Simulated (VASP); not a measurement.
Here is a VASP 6.6.1 calculation.

File POSCAR:

```
HfO2
1.0
    0.0000000000      2.3529000000      2.7621000000
    2.3529000000      0.0000000000      2.7621000000
    2.3529000000      2.3529000000      0.0000000000
Hf O
1 2
Direct
    0.0000000000      0.0000000000      0.0000000000
    0.2500000000      0.2500000000      0.2500000000
    0.7500000000      0.7500000000      0.7500000000
```

File INCAR.step1:

```
PREC = Accurate
ENCUT = 660
ISMEAR = 0
SIGMA = 0.05
LREAL = False
LASPH = True
NELM = 120
NBANDS = 18
GGA = PE
ALGO = Normal
EDIFF = 1E-5
LWAVE = True
LCHARG = False
GGA_COMPAT = False
```

INCAR.step2

```
PREC = Accurate
ENCUT = 660
EDIFF = 1E-6
ISMEAR = 0
SIGMA = 0.05
LREAL = False
LASPH = True
NELM = 120
ALGO = Normal
ISIF = 2
LWAVE = False
LCHARG = False
METAGGA = R2SCAN
LMIXTAU = True
NBANDS = 18
ISTART = 1
GGA_COMPAT = False
```

KPOINTS

```
Automatic mesh
0
Gamma
  8 8 8
```

Potentials or basis: VASP PAW PBE potentials, release 64 (Hf_pv, O).

Run with:

```console
$ cat potpaw_PBE.64/Hf_pv/POTCAR potpaw_PBE.64/O/POTCAR > POTCAR
$ cp INCAR.step1 INCAR
$ mpirun -np 1 vasp_std > vasp.out
$ cp INCAR.step2 INCAR
$ mpirun -np 1 vasp_std > vasp.out
```

What does it give for the pressure?

13.3 GPa.

What does it give for the band gap on the k mesh?

1.82 eV (least direct gap 2.47 eV).

Stress tensor (GPa, compression positive):
```
 43.32   0.00   0.00
  0.00  43.32   0.00
  0.00   0.00 -46.67
```

Caveat: the cell differs from its parent crystal (strain -0.080 along x and y, +0.080 along z); the stress differs along the axes, from -47 to 43 GPa; the PAW data sets were made with another functional, which shifts forces and pressure a little; spin-orbit coupling is left out, which moves the levels of the heavy elements. A k mesh can miss the band edges.

Time and hardware: the r2SCAN single point behind this (3 atoms in its input) needed 5.5 min of wall time on one MPI rank of Intel Xeon 8481C. The host was shared, so the time is rough.
